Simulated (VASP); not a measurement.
# NaTa3O3 (P3m1) in VASP: single point with PBE

Aim: the single point of NaTa3O3 with PBE.

All numbers are computed with VASP 6.6.1; they aren't measurements. Logs are shortened: lines on timing, memory, paths and dates and some standing lists are left out, and cuts for length are marked.

## Step 1: The cell of the first run

The structure is trigonal, space group P3m1 (No. 156). The conventional cell has a = 2.923 Å, b = 2.923 Å, c = 11.866 Å, α = 90.00°, β = 90.00°, γ = 120.00°. Within 3.1 Å of Na (site symmetry 3m) lie 6 O at 2.33 to 2.44 Å and 6 Na at 2.92 Å and 2 Ta at 2.99 to 3.09 Å. Ta (site symmetry 3m) has 3 O at 2.56 Å and 9 Ta at 2.92 to 3.02 Å within 3.4 Å. Ta (site symmetry 3m) has 6 O at 2.15 to 2.16 Å within 2.8 Å. Ta (site symmetry 3m) has 3 O at 2.18 Å and 9 Ta at 2.92 to 3.02 Å and 1 Na at 2.99 Å within 3.1 Å. Within 3.0 Å of O (site symmetry 3m) lie 6 Ta at 2.16 to 2.56 Å and 7 O at 2.68 to 2.92 Å. Within 2.8 Å of O (site symmetry 3m) lie 3 Ta at 2.15 Å and 3 Na at 2.44 Å and 1 O at 2.68 Å. Within 3.0 Å of O (site symmetry 3m) lie 3 Ta at 2.18 Å and 3 Na at 2.33 Å and 6 O at 2.92 Å.

## Step 2: Single point, PBE

Input file INCAR:

```
  ALGO = Normal
  EDIFF = 1E-6
  ENCUT = 600
  GGA = PE
  GGA_COMPAT = False
  ISIF = 2
  ISMEAR = 0
  LASPH = True
  LCHARG = False
  LREAL = False
  LWAVE = False
  NBANDS = 38
  NELM = 120
  PREC = Accurate
  SIGMA = 0.1
```

Input file KPOINTS:

```
k-points
0
Gamma
  6 6 2
```

Input file POSCAR:

```
NaTa3O3
1.0
    2.9233775895      0.0000000000      0.0000000000
   -1.4616887947      2.5317192573      0.0000000000
    0.0000000000      0.0000000000     11.8655283212
Na Ta O
1 3 3
Direct
    0.0000000000      0.0000000000      0.9951474825
    0.6666666667      0.3333333333      0.4583402356
    0.0000000000      0.0000000000      0.7351112799
    0.0000000000      0.0000000000      0.2468283780
    0.3333333333      0.6666666667      0.6210871722
    0.3333333333      0.6666666667      0.8469848446
    0.6666666667      0.3333333333      0.1305006072
```

Potentials or basis: VASP PAW PBE potentials, release 64 (Na_pv, Ta_pv, O).

Run with:

```console
$ cat potpaw_PBE.64/Na_pv/POTCAR potpaw_PBE.64/Ta_pv/POTCAR potpaw_PBE.64/O/POTCAR > POTCAR
$ mpirun -np 1 vasp_std > vasp.out
```

OUTCAR:

```text
EDIFF = 1E-6
   ENCUT = 600
   GGA = PE
   ISIF = 2
   ISMEAR = 0
   LASPH = True
   LREAL = False
   NELM = 120
   PREC = Accurate

 ion  position               nearest neighbor table
   1  0.000  0.000  0.995-   7 2.33   7 2.33   7 2.33   4 2.99   3 3.09
   2  0.667  0.333  0.458-   5 2.56   5 2.56   5 2.56   4 3.02   4 3.02   4 3.02
   3  0.000  0.000  0.735-   6 2.15   6 2.15   6 2.15   5 2.16   5 2.16   5 2.16   1 3.09
   4  0.000  0.000  0.247-   7 2.18   7 2.18   7 2.18   1 2.99   2 3.02   2 3.02   2 3.02
   5  0.333  0.667  0.621-   3 2.16   3 2.16   3 2.16   2 2.56   2 2.56   2 2.56
   6  0.333  0.667  0.847-   3 2.15   3 2.15   3 2.15
   7  0.667  0.333  0.131-   4 2.18   4 2.18   4 2.18   1 2.33   1 2.33   1 2.33

  LATTYP: Found a hexagonal cell.
 ALAT       =     2.9233775895
 C/A-ratio  =     4.0588421981

  Lattice vectors:

 A1 = (   2.9233775895,   0.0000000000,   0.0000000000)
 A2 = (  -1.4616887947,   2.5317192573,   0.0000000000)
 A3 = (   0.0000000000,   0.0000000000,  11.8655283212)

Analysis of symmetry for initial positions (statically):
=====================================================================
 Subroutine PRICEL returns:
 Original cell was already a primitive cell.

 Routine SETGRP: Setting up the symmetry group for a
 hexagonal supercell.

 Subroutine GETGRP returns: Found  6 space group operations
 (whereof  6 operations were pure point group operations)
 out of a pool of 24 trial point group operations.

The static configuration has the point symmetry C_3v.

Analysis of symmetry for dynamics (positions and initial velocities):
=====================================================================
 Subroutine PRICEL returns:
 Original cell was already a primitive cell.

 Routine SETGRP: Setting up the symmetry group for a
 hexagonal supercell.

 Subroutine GETGRP returns: Found  6 space group operations
 (whereof  6 operations were pure point group operations)
 out of a pool of 24 trial point group operations.

The dynamic configuration has the point symmetry C_3v.

 Subroutine INISYM returns: Found  6 space group operations
 (whereof  6 operations are pure point group operations),
 and found     1 'primitive' translations

----------------------------------------------------------------------------------------

                                     Primitive cell

  volume of cell :      87.8188

  direct lattice vectors                    reciprocal lattice vectors
     2.923377589  0.000000000  0.000000000     0.342070078  0.197494252  0.000000000
    -1.461688795  2.531719257  0.000000000     0.000000000  0.394988503  0.000000000
     0.000000000  0.000000000 11.865528321     0.000000000  0.000000000  0.084277748

  length of vectors
     2.923377589  2.923377589 11.865528321     0.394988503  0.394988503  0.084277748

  position of ions in fractional coordinates (direct lattice)
     0.000000000  0.000000000  0.995147483
     0.666666667  0.333333333  0.458340236
     0.000000000  0.000000000  0.735111280
     0.000000000  0.000000000  0.246828378
     0.333333333  0.666666667  0.621087172
     0.333333333  0.666666667  0.846984845
     0.666666667  0.333333333  0.130500607

  ion indices of the primitive-cell ions
   primitive index   ion index
                 1           1
                 2           2
                 3           3
                 4           4
                 5           5
                 6           6
                 7           7

----------------------------------------------------------------------------------------

 KPOINTS: k-points

Automatic generation of k-mesh.
 Grid dimensions read from file:
 generate k-points for:    6    6    2

 Generating k-lattice:

  Cartesian coordinates                     Fractional coordinates (reciprocal lattice)
     0.057011680  0.032915709  0.000000000     0.166666667  0.000000000  0.000000000
     0.000000000  0.065831417  0.000000000     0.000000000  0.166666667  0.000000000
     0.000000000  0.000000000  0.042138874     0.000000000  0.000000000  0.500000000

  Length of vectors
     0.065831417  0.065831417  0.042138874

  Shift w.r.t. Gamma in fractional coordinates (k-lattice)
     0.000000000  0.000000000  0.000000000

 Subroutine IBZKPT returns following result:
 ===========================================

 Found     14 irreducible k-points:

 Following reciprocal coordinates:
            Coordinates               Weight
  0.000000  0.000000  0.000000      1.000000
  0.166667  0.000000  0.000000      6.000000
  0.333333  0.000000  0.000000      6.000000
  0.500000  0.000000  0.000000      3.000000
  0.166667  0.166667  0.000000      6.000000
  0.333333  0.166667  0.000000     12.000000
  0.333333  0.333333  0.000000      2.000000
  0.000000  0.000000  0.500000      1.000000
  0.166667  0.000000  0.500000      6.000000
  0.333333  0.000000  0.500000      6.000000
  0.500000  0.000000  0.500000      3.000000
  0.166667  0.166667  0.500000      6.000000
  0.333333  0.166667  0.500000     12.000000
  0.333333  0.333333  0.500000      2.000000
   k-points           NKPTS =     14   k-points in BZ     NKDIM =     14   number of bands    NBANDS=     38
   number of dos      NEDOS =    301   number of ions     NIONS =      7
   total plane-waves  NPLWV =  55296
   dimension x,y,z NGX =    24 NGY =   24 NGZ =   96
   dimension x,y,z NGXF=    48 NGYF=   48 NGZF=  192
   ions per type =               1   3   3
   NGX,Y,Z   is equivalent  to a cutoff of  13.65, 13.65, 13.45 a.u.
   NGXF,Y,Z  is equivalent  to a cutoff of  27.30, 27.30, 26.90 a.u.
 SYSTEM =  unknown system
   PREC   = accura    normal or accurate (medium, high low for compatibility)
   ISTART =      0    job   : 0-new  1-cont  2-samecut
   ICHARG =      2    charge: 1-file 2-atom 10-const
   ISPIN  =      1    spin polarized calculation?
   LNONCOLLINEAR =      F non collinear calculations
   LSORBIT =      F    spin-orbit coupling
   LASPH  =      T    aspherical Exc in radial PAW
   ENCUT  =  600.0 eV  44.10 Ry    6.64 a.u.   5.84  5.84 23.70*2*pi/ulx,y,z
   NELM   =    120;   NELMIN=  2; NELMDL= -5     # of ELM steps
   EDIFF  = 0.1E-05   stopping-criterion for ELM
   LREAL  =      F    real-space projection
   EDIFFG = 0.1E-04   stopping-criterion for IOM
   NSW    =      0    number of steps for IOM
   IBRION =     -1    ionic relax: 0-MD 1-quasi-New 2-CG
   NFREE  =      0    steps in history (QN), initial steepest desc. (CG)
   ISIF   =      2    stress and relaxation
   ISYM   =      2    0-nonsym 1-usesym 2-fastsym
   POTIM  = 0.5000    time-step for ionic-motion
   TEBEG  =    0.0;   TEEND  =   0.0 temperature during run
   PSTRESS=    0.0 pullay stress
   NELECT =      58.0000    total number of electrons
   NUPDOWN=      -1.0000    fix difference up-down
   EMIN   =  10.00;   EMAX   =-10.00  energy-range for DOS
   EFERMI =   0.00;   METHOD = LEGACY
   ISMEAR =     0;   SIGMA  =   0.10  broadening in eV -4-tet -1-fermi 0-gaus
   EFERMI_NEDOS =   21; number of points for ismear=-14 and -15
   IALGO  =     38    algorithm
   IMIX   =      4    mixing-type and parameters
     AMIX     =   0.40;   BMIX     =  1.00
     AMIX_MAG =   1.60;   BMIX_MAG =  1.00
  volume/ion in A,a.u.               =      12.55        84.66
  Fermi-wavevector in a.u.,A,eV,Ry     =   1.425679  2.694142 27.654653  2.032560
  Thomas-Fermi vector in A             =   2.546037
   LORBIT       =      0    0 simple, 1 ext, 2 COOP (PROOUT), +10 PAW based schemes
   GGA     = PE    functional components
   LHFCALC =     F    Hartree Fock is set to
   AEXX    =    0.0000 exact exchange contribution
   IVDW    =     0    specifies the selected vdW correction
   LEPSILON=     F    determine dielectric tensor
   LRPA    =     F    only Hartree local field effects (RPA)
 non-spin polarized calculation
 Gauss-broadening in eV      SIGMA  =   0.10
  energy-cutoff  :      600.00
  volume of cell :       87.82
 maximum number of plane-waves:      2957
 NGX is ok and might be reduce to    24
   NGX = 11   NGY = 11   NGZ = 47

 number of electron      57.9999995 magnetization

 Free energy of the ion-electron system (eV)
  ---------------------------------------------------
  ext. energy  EPLUGINS =         0.00000000
  ---------------------------------------------------
  free energy    TOTEN  =       -62.76934690 eV

  energy without entropy =      -62.74304215  energy(sigma->0) =      -62.75619452

 E-fermi :   6.2901     XC(G=0): -11.9424

 val. band max:        6.2766962185   @ k =   0.1667   0.1667   0.5000
 cond. band min:       6.7134446752   @ k =   0.0000   0.0000   0.5000
 fundamental gap:      0.4367484566
 Fermi energy:         6.2900808288

 k-point     1 :       0.0000    0.0000    0.0000
  band No.  band energies     occupation
      1     -29.9969      2.00000
      2     -29.2032      2.00000
      3     -29.2032      2.00000
      4     -28.4491      2.00000
      5     -27.9390      2.00000
      6     -27.6933      2.00000
[... 30 lines left out ...]
     37       9.1088      0.00000
     38       9.2733      0.00000

 k-point     2 :       0.1667    0.0000    0.0000
  band No.  band energies     occupation
      1     -29.9334      2.00000
      2     -29.4931      2.00000
      3     -29.2635      2.00000
      4     -28.3915      2.00000
      5     -27.9954      2.00000
      6     -27.8720      2.00000
[... 30 lines left out ...]
     37       9.4121      0.00000
     38       9.5330      0.00000

 k-point     3 :       0.3333    0.0000    0.0000
  band No.  band energies     occupation
      1     -30.0331      2.00000
      2     -29.8038      2.00000
      3     -29.3818      2.00000
      4     -28.4300      2.00000
      5     -28.3367      2.00000
      6     -28.1649      2.00000
[... 30 lines left out ...]
     37      10.3410      0.00000
[... 371 lines left out ...]
 k-point    13 :       0.3333    0.1667    0.5000
  band No.  band energies     occupation
      1     -30.1555      2.00000
      2     -29.7379      2.00000
      3     -29.5875      2.00000
      4     -28.5327      2.00000
      5     -28.4003      2.00000
      6     -28.1511      2.00000
[... 30 lines left out ...]
     37      10.6945      0.00000
     38      11.2526      0.00000

 k-point    14 :       0.3333    0.3333    0.5000
  band No.  band energies     occupation
      1     -30.0322      2.00000
      2     -29.8824      2.00000
      3     -29.7049      2.00000
      4     -28.3726      2.00000
      5     -28.3695      2.00000
      6     -28.3053      2.00000
[... 30 lines left out ...]
     37      10.5601      0.00000
     38      10.9326      0.00000

------------------------ aborting loop because EDIFF is reached ----------------------------------------

  FORCE on cell =-STRESS in cart. coord.  units (eV):
  Direction    XX          YY          ZZ          XY          YZ          ZX
  --------------------------------------------------------------------------------------
  -------------------------------------------------------------------------------------
  Total        0.1978193      0.1978193     -0.0285365      0.0000000      0.0000000     -0.0000000
  in kB        3.6090396      3.6090396     -0.5206230      0.0000000      0.0000000     -0.0000000
  external PRESSURE =       2.2324854 kB  Pullay stress =       0.0000000 kB

 VOLUME and BASIS-vectors are now :
 -----------------------------------------------------------------------------
  energy-cutoff  :      600.00
  volume of cell :       87.82
      direct lattice vectors                 reciprocal lattice vectors
     2.923377589  0.000000000  0.000000000     0.342070078  0.197494252  0.000000000
    -1.461688795  2.531719257  0.000000000     0.000000000  0.394988503  0.000000000
     0.000000000  0.000000000 11.865528321     0.000000000  0.000000000  0.084277748

 POSITION                                       TOTAL-FORCE (eV/Angst)
 -----------------------------------------------------------------------------------
      0.00000      0.00000     11.80795        -0.000000     -0.000000     -0.022471
      1.46169      0.84391      5.43845         0.000000     -0.000000      0.031189
      0.00000      0.00000      8.72248        -0.000000     -0.000000      0.007203
      0.00000      0.00000      2.92875        -0.000000     -0.000000     -0.017812
     -0.00000      1.68781      7.36953         0.000000      0.000000     -0.060489
     -0.00000      1.68781     10.04992        -0.000000      0.000000      0.033928
      1.46169      0.84391      1.54846         0.000000      0.000000      0.028452
 -----------------------------------------------------------------------------------
    total drift:                                0.000000     -0.000000     -0.000237

  FREE ENERGIE OF THE ION-ELECTRON SYSTEM (eV)
  ---------------------------------------------------
  free  energy   TOTEN  =       -62.7693468965 eV

  energy  without entropy=      -62.7430421496  energy(sigma->0) =      -62.75619452
```

Wall time 60 s (1 thread of Intel Xeon 8481C, shared host); peak memory 0.24 GiB.

What came out:

```
Free energy            : -62.7693 eV
Pressure               : 0.2 GPa
Largest force          : 0.060 eV/Å
Band gap on the k mesh : zero (bands 29 and 30 overlap by 0.46 eV)
```

Forces on the atoms (eV/Å):
```
Na   0.000  0.000 -0.022
Ta   0.000  0.000  0.031
Ta   0.000  0.000  0.007
Ta   0.000  0.000 -0.018
O    0.000  0.000 -0.060
O    0.000  0.000  0.034
O    0.000  0.000  0.028
```

Caveat: the k points lie up to 0.41 Å⁻¹ apart; spin-orbit coupling is left out, which moves the levels of the heavy elements.

The gap in the log of VASP goes by the Fermi energy; the results here count the filled bands.